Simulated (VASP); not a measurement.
Wanted: the native input for a VASP 6.6.1 run.

```yaml
Task: single point
Functional: PBEsol
Potentials_or_basis: VASP PAW PBE potentials, release 64 (Se)
Cutoff: 500 eV
k_mesh: 5 × 5 × 5
Occupations: fermi-dirac, width 0.1 eV
Spin: no spin polarisation
Dipole_correction: no
Further_INCAR_settings: ALGO = Normal; EDIFF = 1e-06; NBANDS = 9
```

The structure of Se lies in POSCAR:

```
Se
1.0
    0.0000000000      3.0606500000      3.0606500000
    3.0606500000      0.0000000000      3.0606500000
    3.0606500000      3.0606500000      0.0000000000
Se
1
Direct
    0.5000000000      0.5000000000      0.5000000000
```

This isn't the form of Se at room conditions, which is trigonal, of chains.

The input as run:

INCAR

```
PREC = Accurate
ENCUT = 500
EDIFF = 1E-6
ISMEAR = -1
SIGMA = 0.1
LREAL = False
LASPH = True
NELM = 120
ALGO = Normal
ISIF = 2
LWAVE = False
LCHARG = False
GGA = PS
NBANDS = 9
GGA_COMPAT = False
```

KPOINTS

```
regular mesh
0
Gamma
  5 5 5
```

Potentials or basis: VASP PAW PBE potentials, release 64 (Se).

The run is started by

```sh
$ cat potpaw_PBE.64/Se/POTCAR > POTCAR
$ mpirun -np 1 vasp_std > vasp.out
```

Results of the run:

```
Pressure               : -4.9 GPa
Band gap on the k mesh : zero (bands 3 and 4 overlap by 0.56 eV)
```

Caveat: the cell stands under tension; the nearest neighbours stand farther apart than a usual bond; the PAW data sets were made with another functional, which shifts forces and pressure a little.

Wall time 4.8 s on 1 thread of AMD EPYC 7R13 Processor (Zen 3), with other jobs on the host, peak memory 0.14 GiB.
